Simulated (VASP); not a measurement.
# GaN in VASP: notebook

GaN is run at these levels: r2SCAN; tasks: single point.

Program: VASP 6.6.1. These are calculated values, not measurements. Logs are shortened: lines on timing, memory, paths and dates and some standing lists are left out, and cuts for length are marked.

### Step 1. The cell of the first run

The cell holds a slab with vacuum, 2 atoms: a = 2.943 Å, b = 2.943 Å, c = 28.000 Å, α = 90.00°, β = 90.00°, γ = 120.00°.

### Step 2. Single point, r2SCAN

POSCAR reads:

```
GaN
1.0
    2.9430000000      0.0000000000      0.0000000000
   -1.4715000000      2.5487127634      0.0000000000
    0.0000000000      0.0000000000     28.0000000000
Ga N
1 1
Direct
    0.3333333333      0.6666666667      0.5153035714
    0.6666666667      0.3333333333      0.4846964286
```

INCAR.step1 reads:

```
SYSTEM = GaN
PREC = Accurate
ENCUT = 580
ISMEAR = 0
SIGMA = 0.02
LREAL = .FALSE.
LASPH = .TRUE.
NELM = 120
LDIPOL = .TRUE.
IDIPOL = 3
DIPOL = 0.5 0.5 0.500
NBANDS = 16
GGA = PE
ALGO = Normal
EDIFF = 1E-5
LWAVE = .TRUE.
LCHARG = .FALSE.
GGA_COMPAT = .FALSE.
NELMDL = -8
```

INCAR.step2 reads:

```
SYSTEM = GaN
PREC = Accurate
ENCUT = 580
EDIFF = 1E-6
ISMEAR = 0
SIGMA = 0.02
LREAL = .FALSE.
LASPH = .TRUE.
NELM = 120
ALGO = Normal
ISIF = 2
LWAVE = .FALSE.
LCHARG = .TRUE.
LDIPOL = .TRUE.
IDIPOL = 3
DIPOL = 0.5 0.5 0.500
METAGGA = R2SCAN
LMIXTAU = .TRUE.
LELF = .TRUE.
LVHAR = .TRUE.
LVACPOTAV = .TRUE.
NBANDS = 16
ISTART = 1
GGA_COMPAT = .FALSE.
```

KPOINTS reads:

```
regular mesh
0
G
  9 9 1
  0 0 0
```

Potentials or basis: VASP PAW PBE potentials, release 64 (Ga_d, N).

Command:

```
$ cat potpaw_PBE.64/Ga_d/POTCAR potpaw_PBE.64/N/POTCAR > POTCAR
$ cp INCAR.step1 INCAR
$ mpirun -np 1 vasp_std > vasp.out
$ cp INCAR.step2 INCAR
$ mpirun -np 1 vasp_std > vasp.out
```

OUTCAR:

```text
SYSTEM = GaN
   PREC = Accurate
   ENCUT = 580
   EDIFF = 1E-6
   ISMEAR = 0
   LREAL = .FALSE.
   LASPH = .TRUE.
   NELM = 120
   ISIF = 2
   METAGGA = R2SCAN
   ISTART = 1

 ion  position               nearest neighbor table
   1  0.333  0.667  0.515-   2 1.90   2 1.90   2 1.90
   2  0.667  0.333  0.485-   1 1.90   1 1.90   1 1.90

  LATTYP: Found a hexagonal cell.
 ALAT       =     2.9430000000
 C/A-ratio  =     9.5141012572

  Lattice vectors:

 A1 = (   2.9430000000,   0.0000000000,   0.0000000000)
 A2 = (  -1.4715000000,   2.5487127634,   0.0000000000)
 A3 = (   0.0000000000,   0.0000000000,  28.0000000000)

Analysis of symmetry for initial positions (statically):
=====================================================================
 Subroutine PRICEL returns:
 Original cell was already a primitive cell.

 Routine SETGRP: Setting up the symmetry group for a
 hexagonal supercell.

 Subroutine GETGRP returns: Found  6 space group operations
 (whereof  6 operations were pure point group operations)
 out of a pool of 24 trial point group operations.

The static configuration has the point symmetry C_3v.

Analysis of symmetry for dynamics (positions and initial velocities):
=====================================================================
 Subroutine PRICEL returns:
 Original cell was already a primitive cell.

 Routine SETGRP: Setting up the symmetry group for a
 hexagonal supercell.

 Subroutine GETGRP returns: Found  6 space group operations
 (whereof  6 operations were pure point group operations)
 out of a pool of 24 trial point group operations.

The dynamic configuration has the point symmetry C_3v.

 Subroutine INISYM returns: Found  6 space group operations
 (whereof  6 operations are pure point group operations),
 and found     1 'primitive' translations

----------------------------------------------------------------------------------------

                                     Primitive cell

  volume of cell :     210.0241

  direct lattice vectors                    reciprocal lattice vectors
     2.943000000  0.000000000  0.000000000     0.339789331  0.196177461  0.000000000
    -1.471500000  2.548712763  0.000000000     0.000000000  0.392354923  0.000000000
     0.000000000  0.000000000 28.000000000     0.000000000  0.000000000  0.035714286

  length of vectors
     2.943000000  2.943000000 28.000000000     0.392354923  0.392354923  0.035714286

  position of ions in fractional coordinates (direct lattice)
     0.333333333  0.666666667  0.515303571
     0.666666667  0.333333333  0.484696429

  ion indices of the primitive-cell ions
   primitive index   ion index
                 1           1
                 2           2

----------------------------------------------------------------------------------------

 KPOINTS: regular mesh

Automatic generation of k-mesh.
 Grid dimensions read from file:
 generate k-points for:    9    9    1

 Generating k-lattice:

  Cartesian coordinates                     Fractional coordinates (reciprocal lattice)
     0.037754370  0.021797496  0.000000000     0.111111111  0.000000000  0.000000000
     0.000000000  0.043594991  0.000000000     0.000000000  0.111111111  0.000000000
     0.000000000  0.000000000  0.035714286     0.000000000  0.000000000  1.000000000

  Length of vectors
     0.043594991  0.043594991  0.035714286

  Shift w.r.t. Gamma in fractional coordinates (k-lattice)
     0.000000000  0.000000000  0.000000000

 Subroutine IBZKPT returns following result:
 ===========================================

 Found     12 irreducible k-points:

 Following reciprocal coordinates:
            Coordinates               Weight
  0.000000  0.000000  0.000000      1.000000
  0.111111  0.000000  0.000000      6.000000
  0.222222  0.000000  0.000000      6.000000
  0.333333  0.000000  0.000000      6.000000
  0.444444  0.000000  0.000000      6.000000
  0.111111  0.111111  0.000000      6.000000
  0.222222  0.111111  0.000000     12.000000
  0.333333  0.111111  0.000000     12.000000
  0.444444  0.111111  0.000000      6.000000
  0.222222  0.222222  0.000000      6.000000
  0.333333  0.222222  0.000000     12.000000
  0.333333  0.333333  0.000000      2.000000
   k-points           NKPTS =     12   k-points in BZ     NKDIM =     12   number of bands    NBANDS=     16
   number of dos      NEDOS =    301   number of ions     NIONS =      2
   total plane-waves  NPLWV = 129024
   dimension x,y,z NGX =    24 NGY =   24 NGZ =  224
   dimension x,y,z NGXF=    48 NGYF=   48 NGZF=  448
   ions per type =               1   1
   NGX,Y,Z   is equivalent  to a cutoff of  13.56, 13.56, 13.30 a.u.
   NGXF,Y,Z  is equivalent  to a cutoff of  27.11, 27.11, 26.60 a.u.
 SYSTEM =  GaN
   PREC   = accura    normal or accurate (medium, high low for compatibility)
   ISTART =      1    job   : 0-new  1-cont  2-samecut
   ICHARG =      0    charge: 1-file 2-atom 10-const
   ISPIN  =      1    spin polarized calculation?
   LNONCOLLINEAR =      F non collinear calculations
   LSORBIT =      F    spin-orbit coupling
   LASPH  =      T    aspherical Exc in radial PAW
   ENCUT  =  580.0 eV  42.63 Ry    6.53 a.u.   5.78  5.78 54.98*2*pi/ulx,y,z
   NELM   =    120;   NELMIN=  2; NELMDL=  0     # of ELM steps
   EDIFF  = 0.1E-05   stopping-criterion for ELM
   LREAL  =      F    real-space projection
   EDIFFG = 0.1E-04   stopping-criterion for IOM
   NSW    =      0    number of steps for IOM
   IBRION =     -1    ionic relax: 0-MD 1-quasi-New 2-CG
   NFREE  =      0    steps in history (QN), initial steepest desc. (CG)
   ISIF   =      2    stress and relaxation
   ISYM   =      2    0-nonsym 1-usesym 2-fastsym
   POTIM  = 0.5000    time-step for ionic-motion
   TEBEG  =    0.0;   TEEND  =   0.0 temperature during run
   PSTRESS=    0.0 pullay stress
   NELECT =      18.0000    total number of electrons
   NUPDOWN=      -1.0000    fix difference up-down
   EMIN   =  10.00;   EMAX   =-10.00  energy-range for DOS
   EFERMI =   0.00;   METHOD = LEGACY
   ISMEAR =     0;   SIGMA  =   0.02  broadening in eV -4-tet -1-fermi 0-gaus
   EFERMI_NEDOS =   21; number of points for ismear=-14 and -15
   IALGO  =     38    algorithm
   IMIX   =      4    mixing-type and parameters
     AMIX     =   0.40;   BMIX     =  1.00
     AMIX_MAG =   1.60;   BMIX_MAG =  1.00
  volume/ion in A,a.u.               =     105.01       708.66
  Fermi-wavevector in a.u.,A,eV,Ry     =   0.721787  1.363980  7.088322  0.520977
  Thomas-Fermi vector in A             =   1.811584
   LORBIT       =      0    0 simple, 1 ext, 2 COOP (PROOUT), +10 PAW based schemes
   METAGGA = R2SCAN    functional components
   LHFCALC =     F    Hartree Fock is set to
   AEXX    =    0.0000 exact exchange contribution
   IVDW    =     0    specifies the selected vdW correction
   LEPSILON=     F    determine dielectric tensor
   LRPA    =     F    only Hartree local field effects (RPA)
 non-spin polarized calculation
 Gauss-broadening in eV      SIGMA  =   0.02
  energy-cutoff  :      580.00
  volume of cell :      210.02
 maximum number of plane-waves:      6693
 NGX is ok and might be reduce to    24
   NGX = 11   NGY = 11   NGZ =109

 number of electron      18.0000005 magnetization

 dipolmoment           0.000000      0.000000     -0.169520 electrons x Angstroem

 Free energy of the ion-electron system (eV)
  ---------------------------------------------------
  ext. energy  EPLUGINS =         0.00000000
  ---------------------------------------------------
  free energy    TOTEN  =       -19.02132318 eV

  energy without entropy =      -19.02104456  energy(sigma->0) =      -19.02118387

 E-fermi :  -3.5205     XC(G=0):  -1.8135

 val. band max:       -3.5204589850   @ k =   0.0000   0.0000   0.0000
 cond. band min:      -3.5204582210   @ k =   0.0000   0.0000   0.0000
 fundamental gap:      0.0000007640
 Fermi energy:        -3.5204586031

 k-point     1 :       0.0000    0.0000    0.0000
  band No.  band energies     occupation
      1     -20.3818      2.00000
      2     -18.3087      2.00000
      3     -18.3087      2.00000
      4     -18.0472      2.00000
      5     -18.0472      2.00000
      6     -18.0013      2.00000
[... 8 lines left out ...]
     15       3.0504      0.00000
     16       3.2609      0.00000

 k-point     2 :       0.1111    0.0000    0.0000
  band No.  band energies     occupation
      1     -20.2767      2.00000
      2     -18.3121      2.00000
      3     -18.2836      2.00000
      4     -18.0788      2.00000
      5     -18.0418      2.00000
      6     -17.8915      2.00000
[... 8 lines left out ...]
     15       3.4089      0.00000
     16       3.5371      0.00000

 k-point     3 :       0.2222    0.0000    0.0000
  band No.  band energies     occupation
      1     -20.0567      2.00000
      2     -18.2803      2.00000
      3     -18.2366      2.00000
      4     -18.1134      2.00000
      5     -18.0095      2.00000
      6     -17.5805      2.00000
[... 8 lines left out ...]
     15       4.1898      0.00000
     16       4.3677      0.00000

 k-point     4 :       0.3333    0.0000    0.0000
  band No.  band energies     occupation
      1     -19.9024      2.00000
      2     -18.2618      2.00000
      3     -18.2157      2.00000
      4     -18.0995      2.00000
      5     -17.9366      2.00000
      6     -16.9756      2.00000
[... 8 lines left out ...]
     15       4.3501      0.00000
     16       5.6794      0.00000

 k-point     5 :       0.4444    0.0000    0.0000
  band No.  band energies     occupation
      1     -19.8518      2.00000
      2     -18.2795      2.00000
      3     -18.2148      2.00000
      4     -18.0629      2.00000
      5     -17.8739      2.00000
      6     -16.3203      2.00000
[... 8 lines left out ...]
     15       5.6361      0.00000
     16       6.1305      0.00000

 k-point     6 :       0.1111    0.1111    0.0000
  band No.  band energies     occupation
      1     -20.1147      2.00000
      2     -18.2998      2.00000
      3     -18.2426      2.00000
      4     -18.1058      2.00000
      5     -18.0258      2.00000
      6     -17.6856      2.00000
[... 8 lines left out ...]
     15       4.0259      0.00000
     16       4.0914      0.00000

 k-point     7 :       0.2222    0.1111    0.0000
  band No.  band energies     occupation
      1     -19.9374      2.00000
      2     -18.2662      2.00000
      3     -18.2127      2.00000
      4     -18.1227      2.00000
      5     -17.9768      2.00000
      6     -17.2013      2.00000
[... 8 lines left out ...]
     15       3.9173      0.00000
     16       5.1534      0.00000

 k-point     8 :       0.3333    0.1111    0.0000
  band No.  band energies     occupation
      1     -19.8515      2.00000
      2     -18.2645      2.00000
      3     -18.2162      2.00000
      4     -18.0856      2.00000
      5     -17.9212      2.00000
      6     -16.4938      2.00000
[... 8 lines left out ...]
     15       5.3475      0.00000
     16       6.1624      0.00000

 k-point     9 :       0.4444    0.1111    0.0000
  band No.  band energies     occupation
      1     -19.8324      2.00000
      2     -18.2712      2.00000
      3     -18.2230      2.00000
      4     -18.0596      2.00000
      5     -17.8979      2.00000
      6     -16.0939      2.00000
[... 8 lines left out ...]
     15       5.4822      0.00000
     16       6.0019      0.00000

 k-point    10 :       0.2222    0.2222    0.0000
  band No.  band energies     occupation
      1     -19.8464      2.00000
      2     -18.2750      2.00000
      3     -18.1699      2.00000
      4     -18.1334      2.00000
      5     -17.9536      2.00000
      6     -16.5500      2.00000
[... 8 lines left out ...]
     15       4.6059      0.00000
     16       5.3960      0.00000

 k-point    11 :       0.3333    0.2222    0.0000
  band No.  band energies     occupation
      1     -19.8084      2.00000
      2     -18.2900      2.00000
      3     -18.1696      2.00000
      4     -18.0855      2.00000
      5     -17.9597      2.00000
      6     -15.9500      2.00000
[... 8 lines left out ...]
     15       5.9467      0.00000
     16       6.8516      0.00000

 k-point    12 :       0.3333    0.3333    0.0000
  band No.  band energies     occupation
      1     -19.7916      2.00000
      2     -18.3070      2.00000
      3     -18.1096      2.00000
      4     -18.0982      2.00000
      5     -18.0029      2.00000
      6     -15.7040      2.00000
[... 8 lines left out ...]
     15       6.8267      0.00000
     16       7.1746      0.00000

------------------------ aborting loop because EDIFF is reached ----------------------------------------

  FORCE on cell =-STRESS in cart. coord.  units (eV):
  Direction    XX          YY          ZZ          XY          YZ          ZX
  --------------------------------------------------------------------------------------
  -------------------------------------------------------------------------------------
  Total        4.0893574      4.0893574     -3.3637757      0.0000000      0.0000000      0.0000000
  in kB       31.1958239     31.1958239    -25.6606958      0.0000000      0.0000000      0.0000000
  external PRESSURE =      12.2436507 kB  Pullay stress =       0.0000000 kB

 VOLUME and BASIS-vectors are now :
 -----------------------------------------------------------------------------
  energy-cutoff  :      580.00
  volume of cell :      210.02
      direct lattice vectors                 reciprocal lattice vectors
     2.943000000  0.000000000  0.000000000     0.339789331  0.196177461  0.000000000
    -1.471500000  2.548712763  0.000000000     0.000000000  0.392354923  0.000000000
     0.000000000  0.000000000 28.000000000     0.000000000  0.000000000  0.035714286

 POSITION                                       TOTAL-FORCE (eV/Angst)
 -----------------------------------------------------------------------------------
     -0.00000      1.69914     14.42850         0.000000      0.000000     -3.910213
      1.47150      0.84957     13.57150        -0.000000     -0.000000      3.910213
 -----------------------------------------------------------------------------------
    total drift:                               -0.000002      0.000003      0.004285

  FREE ENERGIE OF THE ION-ELECTRON SYSTEM (eV)
  ---------------------------------------------------
  free  energy   TOTEN  =       -19.0213231753 eV

  energy  without entropy=      -19.0210445632  energy(sigma->0) =      -19.02118387

 vacuum level on the upper side and lower side of the slab        -0.932         3.158
```

It took 5.8 min on 1 thread of Intel Xeon 8481C, shared host; peak memory 0.4 GiB.

Results:

```yaml
Free_energy: -19.0213 eV
Largest_force: 3.910 eV/Å
Band_gap_on_the_k_mesh: zero (filled and empty bands touch)
```

Forces on the atoms (eV/Å):
```
Ga   0.000  0.000 -3.910
N    0.000  0.000  3.910
```

Caveat: the PAW data sets were made with another functional, which shifts forces and pressure a little.

(Continued in part 2 of 2.)
